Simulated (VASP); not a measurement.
# Ge (Fd-3m) in VASP: further runs

The runs below take Ge through density of states, elastic constants, with SVWN5, PBE.

Everything below comes from runs of VASP 6.6.1. Logs are shortened: lines on timing, memory, paths and dates and some standing lists are left out, and cuts for length are marked.

**1. The cell of the first run**

It takes space group Fd-3m (No. 227, cubic). The conventional cell has a = 5.658 Å, b = 5.658 Å, c = 5.658 Å, α = 90.00°, β = 90.00°, γ = 90.00°. Within 3.2 Å of Ge (site symmetry -43m) lie 4 Ge at 2.45 Å.

**2. Density of states, SVWN5**

Input file POSCAR:

```
Ge
1.0
    0.0000000000      2.8289100000      2.8289100000
    2.8289100000      0.0000000000      2.8289100000
    2.8289100000      2.8289100000      0.0000000000
Ge
2
Direct
    0.7500000000      0.7500000000      0.7500000000
    0.5000000000      0.5000000000      0.5000000000
```

Input file INCAR.step1:

```
PREC = Accurate
ENCUT = 520
EDIFF = 1E-7
ISMEAR = 1
SIGMA = 0.1
LREAL = False
LASPH = True
NELM = 100
ALGO = Normal
ISIF = 2
LWAVE = False
LCHARG = True
GGA = VW
NBANDS = 21
```

Input file KPOINTS.step1:

```
regular mesh
0
Gamma
  8 8 8
```

Input file INCAR.step2:

```
PREC = Accurate
ENCUT = 520
EDIFF = 1E-7
ISMEAR = -5
SIGMA = 0.1
LREAL = False
LASPH = True
NELM = 100
ALGO = Normal
ISIF = 2
LWAVE = False
LCHARG = False
GGA = VW
LORBIT = 11
NEDOS = 1001
ICHARG = 11
```

Input file KPOINTS.step2:

```
regular mesh
0
Gamma
  12 12 12
```

Potentials or basis: VASP PAW PBE potentials, release 64 (Ge_d).

Launch:

```bash
> cat potpaw_PBE.64/Ge_d/POTCAR > POTCAR
> cp INCAR.step1 INCAR
> cp KPOINTS.step1 KPOINTS
> mpirun -np 1 vasp_std > vasp.out
> cp INCAR.step2 INCAR
> cp KPOINTS.step2 KPOINTS
> mpirun -np 1 vasp_std > vasp.out
```

OUTCAR:

```text
PREC = Accurate
   ENCUT = 520
   EDIFF = 1E-7
   ISMEAR = -5
   LREAL = False
   LASPH = True
   NELM = 100
   ISIF = 2
   GGA = VW
   LORBIT = 11
   ICHARG = 11

 ion  position               nearest neighbor table
   1  0.750  0.750  0.750-   2 2.45   2 2.45   2 2.45   2 2.45
   2  0.500  0.500  0.500-   1 2.45   1 2.45   1 2.45   1 2.45

  LATTYP: Found a face centered cubic cell.
 ALAT       =     5.6578200000

  Lattice vectors:

 A1 = (   0.0000000000,   2.8289100000,   2.8289100000)
 A2 = (   2.8289100000,   0.0000000000,   2.8289100000)
 A3 = (   2.8289100000,   2.8289100000,   0.0000000000)

Analysis of symmetry for initial positions (statically):
=====================================================================
 Subroutine PRICEL returns:
 Original cell was already a primitive cell.

 Routine SETGRP: Setting up the symmetry group for a
 face centered cubic supercell.

 Subroutine GETGRP returns: Found 48 space group operations
 (whereof 24 operations were pure point group operations)
 out of a pool of 48 trial point group operations.

The static configuration has the point symmetry T_d .
 The point group associated with its full space group is O_h .

Analysis of symmetry for dynamics (positions and initial velocities):
=====================================================================
 Subroutine PRICEL returns:
 Original cell was already a primitive cell.

 Routine SETGRP: Setting up the symmetry group for a
 face centered cubic supercell.

 Subroutine GETGRP returns: Found 48 space group operations
 (whereof 24 operations were pure point group operations)
 out of a pool of 48 trial point group operations.

The dynamic configuration has the point symmetry T_d .
 The point group associated with its full space group is O_h .

 Subroutine INISYM returns: Found 48 space group operations
 (whereof 24 operations are pure point group operations),
 and found     1 'primitive' translations

----------------------------------------------------------------------------------------

                                     Primitive cell

  volume of cell :      45.2780

  direct lattice vectors                    reciprocal lattice vectors
     0.000000000  2.828910000  2.828910000    -0.176746521  0.176746521  0.176746521
     2.828910000  0.000000000  2.828910000     0.176746521 -0.176746521  0.176746521
     2.828910000  2.828910000  0.000000000     0.176746521  0.176746521 -0.176746521

  length of vectors
     4.000682889  4.000682889  4.000682889     0.306133954  0.306133954  0.306133954

  position of ions in fractional coordinates (direct lattice)
     0.750000000  0.750000000  0.750000000
     0.500000000  0.500000000  0.500000000

  ion indices of the primitive-cell ions
   primitive index   ion index
                 1           1
                 2           2

----------------------------------------------------------------------------------------

 KPOINTS: regular mesh

Automatic generation of k-mesh.
 Grid dimensions read from file:
 generate k-points for:   12   12   12

 Generating k-lattice:

  Cartesian coordinates                     Fractional coordinates (reciprocal lattice)
    -0.014728877  0.014728877  0.014728877     0.083333333  0.000000000  0.000000000
     0.014728877 -0.014728877  0.014728877     0.000000000  0.083333333  0.000000000
     0.014728877  0.014728877 -0.014728877     0.000000000  0.000000000  0.083333333

  Length of vectors
     0.025511163  0.025511163  0.025511163

  Shift w.r.t. Gamma in fractional coordinates (k-lattice)
     0.000000000  0.000000000  0.000000000

 TETIRR: Found    247 inequivalent tetrahedra from    10368

 Subroutine IBZKPT returns following result:
 ===========================================

 Found     72 irreducible k-points:

 Following reciprocal coordinates:
            Coordinates               Weight
  0.000000  0.000000  0.000000      1.000000
  0.083333  0.000000  0.000000      8.000000
  0.166667  0.000000  0.000000      8.000000
  0.250000  0.000000  0.000000      8.000000
  0.333333  0.000000  0.000000      8.000000
  0.416667  0.000000  0.000000      8.000000
[... 16 lines left out ...]
  0.500000  0.166667  0.000000     24.000000
 -0.416667  0.166667  0.000000     24.000000
 [... further k-points ...]
   k-points           NKPTS =     72   k-points in BZ     NKDIM =     72   number of bands    NBANDS=     18
   number of dos      NEDOS =   1001   number of ions     NIONS =      2
   total plane-waves  NPLWV =  27000
   dimension x,y,z NGX =    30 NGY =   30 NGZ =   30
   dimension x,y,z NGXF=    60 NGYF=   60 NGZF=   60
   ions per type =               2
   NGX,Y,Z   is equivalent  to a cutoff of  12.47, 12.47, 12.47 a.u.
   NGXF,Y,Z  is equivalent  to a cutoff of  24.93, 24.93, 24.93 a.u.
 SYSTEM =  unknown system
   PREC   = accura    normal or accurate (medium, high low for compatibility)
   ISTART =      0    job   : 0-new  1-cont  2-samecut
   ICHARG =     11    charge: 1-file 2-atom 10-const
   ISPIN  =      1    spin polarized calculation?
   LNONCOLLINEAR =      F non collinear calculations
   LSORBIT =      F    spin-orbit coupling
   LASPH  =      T    aspherical Exc in radial PAW
   ENCUT  =  520.0 eV  38.22 Ry    6.18 a.u.   7.44  7.44  7.44*2*pi/ulx,y,z
   NELM   =    100;   NELMIN=  2; NELMDL=  0     # of ELM steps
   EDIFF  = 0.1E-06   stopping-criterion for ELM
   LREAL  =      F    real-space projection
   EDIFFG = 0.1E-05   stopping-criterion for IOM
   NSW    =      0    number of steps for IOM
   IBRION =     -1    ionic relax: 0-MD 1-quasi-New 2-CG
   NFREE  =      0    steps in history (QN), initial steepest desc. (CG)
   ISIF   =      2    stress and relaxation
   ISYM   =      2    0-nonsym 1-usesym 2-fastsym
   POTIM  = 0.5000    time-step for ionic-motion
   TEBEG  =    0.0;   TEEND  =   0.0 temperature during run
   PSTRESS=    0.0 pullay stress
   NELECT =      28.0000    total number of electrons
   NUPDOWN=      -1.0000    fix difference up-down
   EMIN   =  10.00;   EMAX   =-10.00  energy-range for DOS
   EFERMI =   0.00;   METHOD = LEGACY
   ISMEAR =    -5;   SIGMA  =   0.10  broadening in eV -4-tet -1-fermi 0-gaus
   EFERMI_NEDOS =   21; number of points for ismear=-14 and -15
   IALGO  =     38    algorithm
   IMIX   =      4    mixing-type and parameters
     AMIX     =   0.40;   BMIX     =  1.00
     AMIX_MAG =   1.60;   BMIX_MAG =  1.00
  volume/ion in A,a.u.               =      22.64       152.78
  Fermi-wavevector in a.u.,A,eV,Ry     =   1.394756  2.635708 26.468033  1.945346
  Thomas-Fermi vector in A             =   2.518275
   LORBIT       =     11    0 simple, 1 ext, 2 COOP (PROOUT), +10 PAW based schemes
   GGA     = VW    functional components
   LHFCALC =     F    Hartree Fock is set to
   AEXX    =    0.0000 exact exchange contribution
   IVDW    =     0    specifies the selected vdW correction
   LEPSILON=     F    determine dielectric tensor
   LRPA    =     F    only Hartree local field effects (RPA)
 non-spin polarized calculation
 Fermi weights with tetrahedron method with Bloechl corrections
  energy-cutoff  :      520.00
  volume of cell :       45.28
 maximum number of plane-waves:      1243
 NGX is ok and might be reduce to    30

 number of electron      28.0000022 magnetization

 Free energy of the ion-electron system (eV)
  ---------------------------------------------------
  ext. energy  EPLUGINS =         0.00000000
  ---------------------------------------------------
  free energy    TOTEN  =       -10.27146945 eV

  energy without entropy =      -10.27146945  energy(sigma->0) =      -10.27146945

 E-fermi :   4.6826     XC(G=0): -10.2821

 val. band max:        4.6821588125   @ k =   0.0000   0.0000   0.0000
 cond. band min:       4.6821597918   @ k =   0.0000   0.0000   0.0000
 fundamental gap:      0.0000009793
 Fermi energy:         4.6825601026

 k-point     1 :       0.0000    0.0000    0.0000
  band No.  band energies     occupation
      1     -20.0938      2.00000
      2     -20.0938      2.00000
      3     -20.0938      2.00000
      4     -20.0562      2.00000
      5     -20.0562      2.00000
      6     -19.8442      2.00000
[... 10 lines left out ...]
     17       7.2150      0.00000
     18       7.2150      0.00000

 k-point     2 :       0.0833    0.0000    0.0000
  band No.  band energies     occupation
      1     -20.0981      2.00000
      2     -20.0981      2.00000
      3     -20.0927      2.00000
      4     -20.0504      2.00000
      5     -20.0504      2.00000
      6     -19.8506      2.00000
[... 10 lines left out ...]
     17       7.4376      0.00000
     18       7.5833      0.00000

 k-point     3 :       0.1667    0.0000    0.0000
  band No.  band energies     occupation
      1     -20.1058      2.00000
      2     -20.1058      2.00000
      3     -20.0895      2.00000
      4     -20.0387      2.00000
      5     -20.0387      2.00000
      6     -19.8607      2.00000
[... 10 lines left out ...]
     17       7.9053      0.00000
     18       8.7438      0.00000

 k-point     4 :       0.2500    0.0000    0.0000
  band No.  band energies     occupation
      1     -20.1121      2.00000
      2     -20.1121      2.00000
      3     -20.0851      2.00000
      4     -20.0274      2.00000
      5     -20.0274      2.00000
      6     -19.8693      2.00000
[... 375 lines left out ...]
      4     -20.0092      2.00000
      5     -19.9885      2.00000
      6     -19.9226      2.00000
[... 10 lines left out ...]
     17       9.8645      0.00000
     18       9.9208      0.00000

 k-point    23 :       0.5000    0.1667    0.0000
  band No.  band energies     occupation
      1     -20.1353      2.00000
      2     -20.1221      2.00000
      3     -20.0592      2.00000
      4     -20.0003      2.00000
      5     -19.9921      2.00000
      6     -19.9155      2.00000
[... 10 lines left out ...]
     17       9.6375      0.00000
     18      11.0173      0.00000

 k-point    24 :      -0.4167    0.1667    0.0000
  band No.  band energies     occupation
      1     -20.1356      2.00000
      2     -20.1246      2.00000
      3     -20.0535      2.00000
      4     -20.0014      2.00000
      5     -19.9939      2.00000
      6     -19.9019      2.00000
[... 10 lines left out ...]
     17       9.3830      0.00000
     18      12.1350      0.00000

 [... further k-points ...]

------------------------ aborting loop because EDIFF is reached ----------------------------------------

  FORCE on cell =-STRESS in cart. coord.  units (eV):
  Direction    XX          YY          ZZ          XY          YZ          ZX
  --------------------------------------------------------------------------------------
  -------------------------------------------------------------------------------------
  Total       -0.4397365     -0.4397365     -0.4397365      0.0000000      0.0000000      0.0000000
  in kB      -15.5602186    -15.5602186    -15.5602186      0.0000000      0.0000000      0.0000000
  external PRESSURE =     -15.5602186 kB  Pullay stress =       0.0000000 kB

 VOLUME and BASIS-vectors are now :
 -----------------------------------------------------------------------------
  energy-cutoff  :      520.00
  volume of cell :       45.28
      direct lattice vectors                 reciprocal lattice vectors
     0.000000000  2.828910000  2.828910000    -0.176746521  0.176746521  0.176746521
     2.828910000  0.000000000  2.828910000     0.176746521 -0.176746521  0.176746521
     2.828910000  2.828910000  0.000000000     0.176746521  0.176746521 -0.176746521

 POSITION                                       TOTAL-FORCE (eV/Angst)
 -----------------------------------------------------------------------------------
      4.24336      4.24336      4.24336         0.000000      0.000000      0.000000
      2.82891      2.82891      2.82891        -0.000000     -0.000000     -0.000000
 -----------------------------------------------------------------------------------
    total drift:                                0.000000     -0.000000     -0.000000

  FREE ENERGIE OF THE ION-ELECTRON SYSTEM (eV)
  ---------------------------------------------------
  free  energy   TOTEN  =       -10.2714694539 eV

  energy  without entropy=      -10.2714694539  energy(sigma->0) =      -10.27146945

 total charge

# of ion       s       p       d       tot
------------------------------------------
    1        1.131   1.256  10.025  12.411
    2        1.131   1.256  10.025  12.411
--------------------------------------------------
tot          2.261   2.512  20.049  24.822
```

Wall time 70 s (1 thread of Intel Xeon 6975P-C, shared host); peak memory 0.17 GiB.

What came out:

```yaml
Valence_electrons_inside_the_program's_atomic_spheres: Ge 12.41
```

Caveat: the PAW data sets were made with another functional, which shifts forces and pressure a little; tetrahedron occupations give inexact forces and stress in metals.

**3. Elastic constants, PBE**

Input file INCAR:

```
SYSTEM = Ge
PREC = Accurate ; ENCUT = 600
EDIFF = 1E-8 ; ISMEAR = -1
SIGMA = 0.05 ; LREAL = .False.
LASPH = .True. ; NELM = 60
ALGO = Normal ; ISIF = 3
LWAVE = .False. ; LCHARG = .True.
GGA = PE ; IBRION = 6
NFREE = 2 ; POTIM = 0.015
NSW = 1
```

Input file KPOINTS:

```
Automatic mesh
0
Gamma
  7 7 7
  0 0 0
```

POSCAR is that of step 2.

Potentials or basis: VASP PAW PBE potentials, release 64 (Ge_d).

Launch:

```bash
> cat potpaw_PBE.64/Ge_d/POTCAR > POTCAR
> mpirun -np 1 vasp_std > vasp.out
```

Run time: 4.6 min. Hardware: 1 thread of Intel Xeon 6975P-C (Granite Rapids), shared host; peak memory 0.28 GiB.

The run converged. Its results:

```yaml
Elastic_constants_C11_C12_C44: 118, 49, 56 GPa
Voigt_bulk_modulus: 72 GPa
Highest_phonon_frequency_at_Γ: 285 cm⁻¹
```

Phonon frequencies in cm⁻¹ (negative: imaginary):
| q point | frequencies |
| --- | --- |
| (0.000, 0.000, 0.000) | 0 0 0 285 285 285 |

Elastic tensor in Voigt notation (GPa, in the Cartesian axes of the cell as first typed):
```
118  49  49   0   0   0
 49 118  49   0   0   0
 49  49 118   0   0   0
  0   0   0  56   0   0
  0   0   0   0  56   0
  0   0   0   0   0  56
```

Clamped-ion elastic tensor (GPa):
```
118  49  49   0   0   0
 49 118  49   0   0   0
 49  49 118   0   0   0
  0   0   0  84   0   0
  0   0   0   0  84   0
  0   0   0   0   0  84
```

Note on the elastic constants: the cell is under a pressure of 3.6 GPa, the mean of the first three numbers on the first "in kB" line of OUTCAR. That line isn't among those quoted here. VASP's IBRION = 6 tables leave the pressure out of the nine constants of the upper-left block (C11, C12, …, C33). This is a convention, and it matters only for a stressed cell: the moduli and the test of stability need the slopes of stress against strain, which include it. So 3.6 GPa was added to those nine, and the others, such as C44, are unchanged. That makes C11 118 GPa in place of 114, and the Voigt bulk modulus 72 GPa in place of 68.

Caveat: the cell is under stress, which shifts elastic constants.
